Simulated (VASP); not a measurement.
# MoPt2 (Immm) in VASP: a series of runs

Runs on MoPt2. Level: LDA. Tasks: electric field gradients.

Program: VASP 6.6.1. These are calculated values, not measurements. Logs are shortened: lines on timing, memory, paths and dates and some standing lists are left out, and cuts for length are marked.

### Step 1. The cell of the first run

The structure is orthorhombic, space group Immm (No. 71). The conventional cell has a = 2.748 Å, b = 3.915 Å, c = 8.238 Å, α = 90.00°, β = 90.00°, γ = 90.00°. Within 3.5 Å of Mo (site symmetry mmm) lie 10 Pt at 2.68 to 2.91 Å and 2 Mo at 2.75 Å. Pt (site symmetry mm2) has 7 Pt at 2.42 to 2.93 Å and 5 Mo at 2.68 to 2.91 Å within 3.2 Å.

### Step 2. Electric field gradients, LDA

INCAR

```
SYSTEM = MoPt2
ALGO = Normal ; EDIFF = 1E-8
ENCUT = 430 ; GGA_COMPAT = .FALSE.
ISIF = 2 ; ISMEAR = -1
LASPH = .TRUE. ; LCHARG = .FALSE.
LEFG = .TRUE. ; LREAL = .FALSE.
LWAVE = .FALSE. ; NBANDS = 32
NELM = 120 ; PREC = Accurate
SIGMA = 0.05
```

KPOINTS

```
k-points
0
G
  13 13 13
  0 0 0
```

POSCAR

```
MoPt2
1.0
   -1.3740000000      1.9575000000      4.1190000000
    1.3740000000     -1.9575000000      4.1190000000
    1.3740000000      1.9575000000     -4.1190000000
Mo Pt
1 2
Direct
    0.0000000000      0.0000000000      0.0000000000
    0.6470000000      0.6470000000      0.0000000000
    0.3530000000      0.3530000000      0.0000000000
```

Potentials or basis: VASP PAW LDA potentials, release 64 (Mo_sv, Pt_sv_GW).

Started as:

```console
> cat potpaw_LDA.64/Mo_sv/POTCAR potpaw_LDA.64/Pt_sv_GW/POTCAR > POTCAR
> mpirun -np 1 vasp_std > vasp.out
```

OUTCAR:

```text
SYSTEM = MoPt2
   EDIFF = 1E-8
   ENCUT = 430
   ISIF = 2
   ISMEAR = -1
   LASPH = .TRUE.
   LREAL = .FALSE.
   NELM = 120
   PREC = Accurate

 ion  position               nearest neighbor table
   1  0.000  0.000  0.000-   2 2.68   2 2.68   2 2.68   3 2.68   2 2.68   3 2.68   3 2.68   3 2.68
                             2 2.91   3 2.91
   2  0.647  0.647  0.000-   3 2.42   1 2.68   1 2.68   1 2.68   1 2.68   1 2.91   3 2.93   3 2.93
                             3 2.93   3 2.93
   3  0.353  0.353  0.000-   2 2.42   1 2.68   1 2.68   1 2.68   1 2.68   1 2.91   2 2.93   2 2.93
                             2 2.93   2 2.93

  LATTYP: Found a body centered orthorhombic cell.
 ALAT       =     2.7480000000
 B/A-ratio  =     1.4246724891
 C/A-ratio  =     2.9978165939

  Lattice vectors:

 A1 = (  -1.3740000000,   1.9575000000,   4.1190000000)
 A2 = (   1.3740000000,  -1.9575000000,   4.1190000000)
 A3 = (   1.3740000000,   1.9575000000,  -4.1190000000)

Analysis of symmetry for initial positions (statically):
=====================================================================
 Subroutine PRICEL returns:
 Original cell was already a primitive cell.

 Routine SETGRP: Setting up the symmetry group for a
 body centered orthorhombic supercell.

 Subroutine GETGRP returns: Found  8 space group operations
 (whereof  8 operations were pure point group operations)
 out of a pool of  8 trial point group operations.

The static configuration has the point symmetry D_2h.

Analysis of symmetry for dynamics (positions and initial velocities):
=====================================================================
 Subroutine PRICEL returns:
 Original cell was already a primitive cell.

 Routine SETGRP: Setting up the symmetry group for a
 body centered orthorhombic supercell.

 Subroutine GETGRP returns: Found  8 space group operations
 (whereof  8 operations were pure point group operations)
 out of a pool of  8 trial point group operations.

The dynamic configuration has the point symmetry D_2h.

 Subroutine INISYM returns: Found  8 space group operations
 (whereof  8 operations are pure point group operations),
 and found     1 'primitive' translations

----------------------------------------------------------------------------------------

                                     Primitive cell

  volume of cell :      44.3139

  direct lattice vectors                    reciprocal lattice vectors
    -1.374000000  1.957500000  4.119000000     0.000000000  0.255427842  0.121388687
     1.374000000 -1.957500000  4.119000000     0.363901019  0.000000000  0.121388687
     1.374000000  1.957500000 -4.119000000     0.363901019  0.255427842  0.000000000

  length of vectors
     4.762965804  4.762965804  4.762965804     0.282804872  0.383613301  0.444597946

  position of ions in fractional coordinates (direct lattice)
     0.000000000  0.000000000  0.000000000
     0.647000000  0.647000000  0.000000000
     0.353000000  0.353000000  0.000000000

  ion indices of the primitive-cell ions
   primitive index   ion index
                 1           1
                 2           2
                 3           3

----------------------------------------------------------------------------------------

 KPOINTS: k-points

Automatic generation of k-mesh.
 Grid dimensions read from file:
 generate k-points for:   13   13   13

 Generating k-lattice:

  Cartesian coordinates                     Fractional coordinates (reciprocal lattice)
     0.000000000  0.019648296  0.009337591     0.076923077  0.000000000  0.000000000
     0.027992386  0.000000000  0.009337591    -0.000000000  0.076923077  0.000000000
     0.027992386  0.019648296  0.000000000    -0.000000000  0.000000000  0.076923077

  Length of vectors
     0.021754221  0.029508715  0.034199842

  Shift w.r.t. Gamma in fractional coordinates (k-lattice)
     0.000000000  0.000000000  0.000000000

 Subroutine IBZKPT returns following result:
 ===========================================

 Found    343 irreducible k-points:

 Following reciprocal coordinates:
            Coordinates               Weight
  0.000000  0.000000  0.000000      1.000000
  0.076923 -0.000000  0.000000      4.000000
  0.153846  0.000000  0.000000      4.000000
  0.230769  0.000000 -0.000000      4.000000
  0.307692  0.000000  0.000000      4.000000
  0.384615 -0.000000  0.000000      4.000000
[... 16 lines left out ...]
  0.153846  0.153846  0.000000      8.000000
  0.230769  0.153846  0.000000      8.000000
 [... further k-points ...]
   k-points           NKPTS =    343   k-points in BZ     NKDIM =    343   number of bands    NBANDS=     32
   number of dos      NEDOS =    301   number of ions     NIONS =      3
   total plane-waves  NPLWV =  32768
   dimension x,y,z NGX =    32 NGY =   32 NGZ =   32
   dimension x,y,z NGXF=    64 NGYF=   64 NGZF=   64
   ions per type =               1   2
   NGX,Y,Z   is equivalent  to a cutoff of  11.17, 11.17, 11.17 a.u.
   NGXF,Y,Z  is equivalent  to a cutoff of  22.34, 22.34, 22.34 a.u.
 SYSTEM =  MoPt2
   PREC   = accura    normal or accurate (medium, high low for compatibility)
   ISTART =      0    job   : 0-new  1-cont  2-samecut
   ICHARG =      2    charge: 1-file 2-atom 10-const
   ISPIN  =      1    spin polarized calculation?
   LNONCOLLINEAR =      F non collinear calculations
   LSORBIT =      F    spin-orbit coupling
   LASPH  =      T    aspherical Exc in radial PAW
   ENCUT  =  430.0 eV  31.60 Ry    5.62 a.u.   8.05  8.05  8.05*2*pi/ulx,y,z
   NELM   =    120;   NELMIN=  2; NELMDL= -5     # of ELM steps
   EDIFF  = 0.1E-07   stopping-criterion for ELM
   LREAL  =      F    real-space projection
   EDIFFG = 0.1E-06   stopping-criterion for IOM
   NSW    =      0    number of steps for IOM
   IBRION =     -1    ionic relax: 0-MD 1-quasi-New 2-CG
   NFREE  =      0    steps in history (QN), initial steepest desc. (CG)
   ISIF   =      2    stress and relaxation
   ISYM   =      2    0-nonsym 1-usesym 2-fastsym
   POTIM  = 0.5000    time-step for ionic-motion
   TEBEG  =    0.0;   TEEND  =   0.0 temperature during run
   PSTRESS=    0.0 pullay stress
   NELECT =      50.0000    total number of electrons
   NUPDOWN=      -1.0000    fix difference up-down
   EMIN   =  10.00;   EMAX   =-10.00  energy-range for DOS
   EFERMI =   0.00;   METHOD = LEGACY
   ISMEAR =    -1;   SIGMA  =   0.05  broadening in eV -4-tet -1-fermi 0-gaus
   EFERMI_NEDOS =   21; number of points for ismear=-14 and -15
   IALGO  =     38    algorithm
   IMIX   =      4    mixing-type and parameters
     AMIX     =   0.40;   BMIX     =  1.00
     AMIX_MAG =   1.60;   BMIX_MAG =  1.00
  volume/ion in A,a.u.               =      14.77        99.68
  Fermi-wavevector in a.u.,A,eV,Ry     =   1.704321  3.220700 39.520981  2.904710
  Thomas-Fermi vector in A             =   2.783746
   LORBIT       =      0    0 simple, 1 ext, 2 COOP (PROOUT), +10 PAW based schemes
   GGA     = CA    functional components
   LHFCALC =     F    Hartree Fock is set to
   AEXX    =    0.0000 exact exchange contribution
   IVDW    =     0    specifies the selected vdW correction
   LEPSILON=     F    determine dielectric tensor
   LRPA    =     F    only Hartree local field effects (RPA)
 non-spin polarized calculation
  energy-cutoff  :      430.00
  volume of cell :       44.31
 maximum number of plane-waves:       912
   NGX = 17   NGY = 17   NGZ = 17

 number of electron      49.9999998 magnetization

 Free energy of the ion-electron system (eV)
  ---------------------------------------------------
  ext. energy  EPLUGINS =         0.00000000
  ---------------------------------------------------
  free energy    TOTEN  =       -27.35570092 eV

  energy without entropy =      -27.34203736  energy(sigma->0) =      -27.34886914

 E-fermi :  11.9869     XC(G=0): -14.2894

 val. band max:       11.9860697277   @ k =  -0.2308  -0.3077   0.1538
 cond. band min:      11.9946796636   @ k =   0.3846   0.3846   0.0769
 fundamental gap:      0.0086099359
 Fermi energy:        11.9869105415

 k-point     1 :       0.0000    0.0000    0.0000
  band No.  band energies     occupation
      1     -86.7560      2.00000
      2     -86.7095      2.00000
      3     -49.0845      2.00000
      4     -41.6054      2.00000
      5     -41.2761      2.00000
      6     -41.2301      2.00000
[... 24 lines left out ...]
     31      20.5475      0.00000
     32      21.8146      0.00000

 k-point     2 :       0.0769   -0.0000    0.0000
  band No.  band energies     occupation
      1     -86.7557      2.00000
      2     -86.7097      2.00000
      3     -49.0847      2.00000
      4     -41.6042      2.00000
      5     -41.2773      2.00000
      6     -41.2287      2.00000
[... 24 lines left out ...]
     31      19.8327      0.00000
     32      20.9443      0.00000

 k-point     3 :       0.1538    0.0000    0.0000
  band No.  band energies     occupation
      1     -86.7550      2.00000
      2     -86.7104      2.00000
      3     -49.0852      2.00000
      4     -41.6012      2.00000
      5     -41.2808      2.00000
      6     -41.2252      2.00000
[... 24 lines left out ...]
     31      18.4878      0.00000
     32      20.2840      0.00000

 k-point     4 :       0.2308    0.0000   -0.0000
  band No.  band energies     occupation
      1     -86.7540      2.00000
      2     -86.7113      2.00000
      3     -49.0859      2.00000
      4     -41.5964      2.00000
      5     -41.2840      2.00000
      6     -41.2214      2.00000
[... 24 lines left out ...]
     31      18.9408      0.00000
     32      20.3240      0.00000

 k-point     5 :       0.3077    0.0000    0.0000
  band No.  band energies     occupation
      1     -86.7528      2.00000
      2     -86.7125      2.00000
      3     -49.0866      2.00000
      4     -41.5910      2.00000
      5     -41.2862      2.00000
      6     -41.2192      2.00000
[... 584 lines left out ...]
     31      20.7580      0.00000
     32      22.1025      0.00000

 k-point    22 :       0.0769    0.1538    0.0000
  band No.  band energies     occupation
      1     -86.7516      2.00000
      2     -86.7083      2.00000
      3     -49.0620      2.00000
      4     -41.5891      2.00000
      5     -41.2780      2.00000
      6     -41.2160      2.00000
[... 24 lines left out ...]
     31      19.9898      0.00000
     32      21.9464      0.00000

 k-point    23 :       0.1538    0.1538    0.0000
  band No.  band energies     occupation
      1     -86.7507      2.00000
      2     -86.7091      2.00000
      3     -49.0624      2.00000
      4     -41.5839      2.00000
      5     -41.2836      2.00000
      6     -41.2114      2.00000
[... 24 lines left out ...]
     31      19.9361      0.00000
     32      21.8030      0.00000

 k-point    24 :       0.2308    0.1538    0.0000
  band No.  band energies     occupation
      1     -86.7497      2.00000
      2     -86.7101      2.00000
      3     -49.0628      2.00000
      4     -41.5784      2.00000
      5     -41.2873      2.00000
      6     -41.2094      2.00000
[... 24 lines left out ...]
     31      19.8527      0.00000
     32      22.3600      0.00000

 [... further k-points ...]

------------------------ aborting loop because EDIFF is reached ----------------------------------------

  FORCE on cell =-STRESS in cart. coord.  units (eV):
  Direction    XX          YY          ZZ          XY          YZ          ZX
  --------------------------------------------------------------------------------------
  -------------------------------------------------------------------------------------
  Total       -1.4531695     -0.5286301      5.3520708      0.0000000      0.0000000      0.0000000
  in kB      -52.5395783    -19.1127078    193.5049812      0.0000000      0.0000000      0.0000000
  external PRESSURE =      40.6175650 kB  Pullay stress =       0.0000000 kB

 VOLUME and BASIS-vectors are now :
 -----------------------------------------------------------------------------
  energy-cutoff  :      430.00
  volume of cell :       44.31
      direct lattice vectors                 reciprocal lattice vectors
    -1.374000000  1.957500000  4.119000000     0.000000000  0.255427842  0.121388687
     1.374000000 -1.957500000  4.119000000     0.363901019  0.000000000  0.121388687
     1.374000000  1.957500000 -4.119000000     0.363901019  0.255427842  0.000000000

 POSITION                                       TOTAL-FORCE (eV/Angst)
 -----------------------------------------------------------------------------------
      0.00000      0.00000      0.00000        -0.000000     -0.000000      0.000000
      0.00000      0.00000      5.32999         0.000000     -0.000000      4.810013
      0.00000      0.00000      2.90801        -0.000000      0.000000     -4.810013
 -----------------------------------------------------------------------------------
    total drift:                               -0.000000     -0.000000     -0.000000

  FREE ENERGIE OF THE ION-ELECTRON SYSTEM (eV)
  ---------------------------------------------------
  free  energy   TOTEN  =       -27.3557009242 eV

  energy  without entropy=      -27.3420373556  energy(sigma->0) =      -27.34886914

 Electric field gradients (V/A^2)
---------------------------------------------------------------------
 ion       V_xx      V_yy      V_zz      V_xy      V_xz      V_yz
---------------------------------------------------------------------
   1      10.929   -43.570    32.641    -0.001    -0.001    -0.001
   2       7.089   104.175  -111.264     0.000     0.000     0.000
   3       7.089   104.175  -111.264     0.000     0.000     0.000
---------------------------------------------------------------------

 Electric field gradients after diagonalization (V/A^2)
 (convention: |V_zz| > |V_xx| > |V_yy|)
----------------------------------------------------------------------
 ion       V_xx      V_yy      V_zz     asymmetry (V_yy - V_xx)/ V_zz
----------------------------------------------------------------------
   1      32.641    10.929   -43.570       0.498
   2     104.175     7.089  -111.264       0.873
   3     104.175     7.089  -111.264       0.873
----------------------------------------------------------------------

           NMR quadrupolar parameters

 Cq : quadrupolar parameter    Cq=e*Q*V_zz/h
 eta: asymmetry parameters     (V_yy - V_xx)/ V_zz
 Q  : nuclear electric quadrupole moment in mb (millibarn)
----------------------------------------------------------------------
 ion       Cq(MHz)       eta       Q (mb)
----------------------------------------------------------------------
   1      -0.105       0.498       1.000
   2      -0.269       0.873       1.000
   3      -0.269       0.873       1.000
----------------------------------------------------------------------
```

Run time: 19 min. Hardware: 1 thread of AMD EPYC 7R43 (Zen 3), shared host; peak memory 0.38 GiB.

What came out:

```
Free energy                             : -27.3557 eV
Pressure                                : 4.1 GPa
Largest force                           : 4.810 eV/Å
Band gap on the k mesh                  : zero (bands 25 and 26 overlap by 2.27 eV)
Largest electric field gradient by atom : Mo -43.6; Pt -111.3 V/Å²
```

Forces on the atoms (eV/Å):
```
Mo   0.000  0.000  0.000
Pt   0.000  0.000  4.810
Pt   0.000  0.000 -4.810
```

Electric field gradients, principal values (V/Å²):
| atom | least | middle | greatest (by size) |
| --- | --- | --- | --- |
| 1 Mo | 10.929 | 32.641 | -43.570 |
| 2 Pt | 7.089 | 104.175 | -111.264 |
| 3 Pt | 7.089 | 104.175 | -111.264 |

Caveat: the stress differs along the axes, from -5 to 19 GPa; without QUAD_EFG the Cq values of the log hold for a quadrupole moment of 1 mb, not for the nuclei; spin-orbit coupling is left out, which moves the levels of the heavy elements; forces of over 1 eV/Å act on the atoms, so gaps and moduli don't describe the material at rest.

[end of part 1 of 2]
